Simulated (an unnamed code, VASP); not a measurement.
**AlRu in VASP and in the unnamed code**

```xyz
2
Lattice="2.9916 0.0000 0.0000 0.0000 2.9916 0.0000 0.0000 0.0000 2.9916" Properties=species:S:1:pos:R:3 pbc="T T T"
Al    0.0000    0.0000    0.0000
Ru    1.4958    1.4958    1.4958
```

Alike in both runs: task single point; functional PBE; k mesh 20 × 20 × 20; occupations fermi-dirac, width 0.08 eV; no spin polarisation.

|  | VASP | unnamed code |
| --- | --- | --- |
| version | VASP 6.6.1 | unnamed code |
| potentials or method | VASP PAW PBE potentials, release 64 (Al, Ru_pv), cutoff 520 eV | all-electron LAPW, scalar-relativistic |

```tsv
	VASP	unnamed code	unnamed code less VASP
pressure (GPa)	2.6	2.6	-0.02
```

The unnamed code ran all-electron here, and VASP with PAW potentials.
